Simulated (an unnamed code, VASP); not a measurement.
**One calculation of MgF2, two programs**

The input INCAR:

```
PREC     = Accurate       # precision mode
ENCUT    = 600            # plane-wave cutoff, eV
EDIFF    = 1E-7           # SCF threshold, eV
ISMEAR   = 0              # smearing method
SIGMA    = 0.02           # smearing width, eV
LREAL    = F              # projectors in reciprocal space
LASPH    = T              # aspherical terms in the spheres
NELM     = 120            # most SCF steps
ALGO     = Normal         # electronic algorithm
ISIF     = 3              # what is computed and relaxed
LWAVE    = F              # write WAVECAR
LCHARG   = F              # write CHGCAR
GGA      = PE             # functional
IBRION   = 2              # ionic algorithm
NSW      = 100            # ionic steps
EDIFFG   = -0.005         # ionic threshold
GGA_COMPAT= F            
NELMIN   = 4
```

Contents of KPOINTS:

```
Automatic mesh
0
Gamma
  6 6 8
```

Contents of POSCAR:

```
MgF2
1.0
    4.6439750000      0.0000000000      0.0000000000
    0.0000000000      4.7349530000      0.0000000000
    0.0000000000      0.0000000000      3.0923300000
Mg F
2 4
Direct
    0.5000000000      0.5000000000      0.5000000000
    0.0000000000      0.0000000000      0.0000000000
    0.7858320000      0.1798160000      0.5000000000
    0.2141680000      0.8201840000      0.5000000000
    0.2858320000      0.3201840000      0.0000000000
    0.7141680000      0.6798160000      0.0000000000
```

Input for the unnamed code:

```yaml
crystal:
  lattice:
    - [4.643975, 0.0, 0.0]
    - [0.0, 4.734953, 0.0]
    - [0.0, 0.0, 3.09233]
  atoms:
    - { symbol: Mg, position: [0.5, 0.5, 0.5] }
    - { symbol: Mg, position: [0.0, 0.0, 0.0] }
    - { symbol: F, position: [0.785832, 0.179816, 0.5] }
    - { symbol: F, position: [0.214168, 0.820184, 0.5] }
    - { symbol: F, position: [0.285832, 0.320184, 0.0] }
    - { symbol: F, position: [0.714168, 0.679816, 0.0] }
basis:
  ecutwfc: 420
kpoints:
  mp_grid: { grid: [6, 6, 8] }
hamiltonian:
  xc: pbe
scf:
  occupations: { method: gaussian, width: 0.02 }
output:
  forces: true
  stress: true
  eigenvalues: true
  write_density: true
  write_potential: true
  elf: true
  volumetric_format: npy
relax:
  adjacent_minimum: "off"
  f_tol: 0.005
  max_steps: 80
  cell: { stress_tol: 0.05 }
```

Alike in both runs: task relaxation of cell and atoms; functional PBE; k mesh 6 × 6 × 8; occupations gaussian, width 0.02 eV; no spin polarisation.

|  | VASP | unnamed code |
| --- | --- | --- |
| version | VASP 6.6.1 | unnamed code |
| potentials or method | VASP PAW PBE potentials, release 64 (Mg, F), cutoff 600 eV | scalar-relativistic, plane waves, PAW |
| valence electrons in the cell | 32 | 48 |

VASP gave:

| Item | Value |
| --- | --- |
| gap on the k mesh at the Fermi level, each at its own relaxed structure (eV) | 6.87 |
| relaxed volume (Å³/atom) | 11.25 |
| relaxed cell length with the largest relative difference (Å) | 4.679 |

Q: What did the unnamed code give for the same quantities?

A: gap on the k mesh at the Fermi level, each at its own relaxed structure (eV): 6.83; relaxed volume (Å³/atom): 11.38; relaxed cell length with the largest relative difference (Å): 4.696.

VASP's potentials hold 32 valence electrons a cell and the unnamed code's 48, so a difference there can come from the potentials and not from the codes.

Time and hardware:

- unnamed code: 31 s of wall time on 2 threads (processor not recorded), started by `dft run input.yaml --threads 2 --pin off --max-ram 5120MiB --backend cpu --events-out ev --progress --plain --runs-dir out`.

Each run was timed once on a host shared with other jobs, which can slow it. The unnamed code's time covers its whole relaxation, of 8 steps. The unnamed code was a development build. These times show the scale of the cost.
